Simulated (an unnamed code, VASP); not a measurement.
One calculation of GaMo2, two programs

The input INCAR:

```
PREC = Accurate
ENCUT = 600
EDIFF = 1E-6
ISMEAR = 0
SIGMA = 0.1
LREAL = False
LASPH = True
NELM = 100
ALGO = Fast
ISIF = 3
LWAVE = False
LCHARG = False
GGA = PE
IBRION = 2
NSW = 100
EDIFFG = -0.01
```

The input KPOINTS:

```
regular mesh
0
Gamma
  12 12 18
```

File POSCAR:

```
GaMo2
1.0
    4.5316079591      0.0000000000      0.0000000000
   -2.2658039795      3.9244876126      0.0000000000
    0.0000000000      0.0000000000      2.6777055890
Ga Mo
1 2
Direct
    0.0000000000      0.0000000000      0.0000000000
    0.3333333333      0.6666666667      0.5000000000
    0.6666666667      0.3333333333      0.5000000000
```

Input for the unnamed code:

```yaml
crystal:
  lattice:
    - [4.5316079591, 0.0, 0.0]
    - [-2.2658039795, 3.9244876126, 0.0]
    - [0.0, 0.0, 2.677705589]
  atoms:
    - { symbol: Ga, position: [0.0, 0.0, 0.0] }
    - { symbol: Mo, position: [0.3333333333, 0.6666666667, 0.5] }
    - { symbol: Mo, position: [0.6666666667, 0.3333333333, 0.5] }
basis:
  ecutwfc: 420
kpoints:
  mp_grid: { grid: [12, 12, 18] }
hamiltonian:
  xc: pbe
scf:
  occupations: { method: gaussian, width: 0.1 }
output:
  forces: true
  stress: true
  eigenvalues: true
relax:
  adjacent_minimum: "off"
  f_tol: 0.01
  max_steps: 80
  cell: { stress_tol: 0.05 }
```

Alike in both runs: task relaxation of cell and atoms; functional PBE; k mesh 12 × 12 × 18; occupations gaussian, width 0.1 eV; no spin polarisation.

|  | VASP | unnamed code |
| --- | --- | --- |
| version | VASP 6.6.1 | unnamed code |
| potentials or method | VASP PAW PBE potentials, release 64 (Ga_d, Mo_sv) | scalar-relativistic, plane waves, PAW |
| plane-wave cutoff (eV) | 600 | 420 |
| valence electrons in the cell | 41 | 41 |

|  | VASP | unnamed code | unnamed code less VASP |
| --- | --- | --- | --- |
| gap on the k mesh at the Fermi level, each at its own relaxed structure (eV) | none | none | - |
| relaxed volume (Å³/atom) | 15.93 | 15.90 | -0.031 |
| relaxed length of the cell vector where the two differ most in proportion (Å) | 2.662 | 2.660 | -0.0020 |

A gap of «none» marks a metal or a gap that the smearing closes.

How long it took:

- unnamed code: 63 s of wall time on 1 thread of an Arm Neoverse V1, started by `dft run input.yaml --threads 1 --pin off --max-ram 2560MiB --backend cpu --events-out ev --progress --plain --runs-dir out`.

Each run was timed once on a shared host, so it is rough. The unnamed code's time covers its whole relaxation, of 4 steps. The unnamed code was a development build. These times show the scale of the cost.
